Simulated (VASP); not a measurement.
Crystal: PbS.

```
CELL_PARAMETERS angstrom
0.00000 2.96575 2.96575
2.96575 0.00000 2.96575
2.96575 2.96575 0.00000
ATOMIC_POSITIONS crystal
Pb 0.00000 0.00000 0.00000
S 0.50000 0.50000 0.50000
```

| Quantity | Value |
| --- | --- |
| Program | VASP 6.6.1 |
| Task | relaxation of cell and atoms |
| Functional | PBE |
| Potentials or basis | VASP PAW PBE potentials, release 64 (Pb_d, S) |
| Cutoff | 500 eV |
| k mesh | 6 × 6 × 6 |
| Occupations | methfessel-paxton, width 0.02 eV |
| Spin | no spin polarisation |

At the start: pressure 2.1 GPa; volume 26.09 Å³/atom.

Q: Where does the relaxation end?

A: Over 3 steps the energy falls by 6.4 meV/atom and the volume is 27.07 Å³/atom (+3.8 %); space group Fm-3m (No. 225, to 0.1 Å) before and after.

Step by step:
```
step  energy change (eV)  largest force (eV/Å)  pressure (GPa)  volume (Å³)
   1              0.0000                0.0000            2.14        52.17
   2             -0.0113                0.0000           -0.65        54.85
   3             -0.0128                0.0000            0.01        54.15
```

Final structure:
```
CELL_PARAMETERS angstrom
0.00000 3.00277 3.00277
3.00277 0.00000 3.00277
3.00277 3.00277 0.00000
ATOMIC_POSITIONS crystal
Pb 0.00000 0.00000 0.00000
S 0.50000 0.50000 0.50000
```

Time and hardware: the PBE cell relaxation behind this (2 atoms in its input) took 22 s on one MPI rank of Intel Xeon 8481C. Launch command: `mpirun -np 1 vasp_std > vasp.out`. The host was shared, so the time is rough.
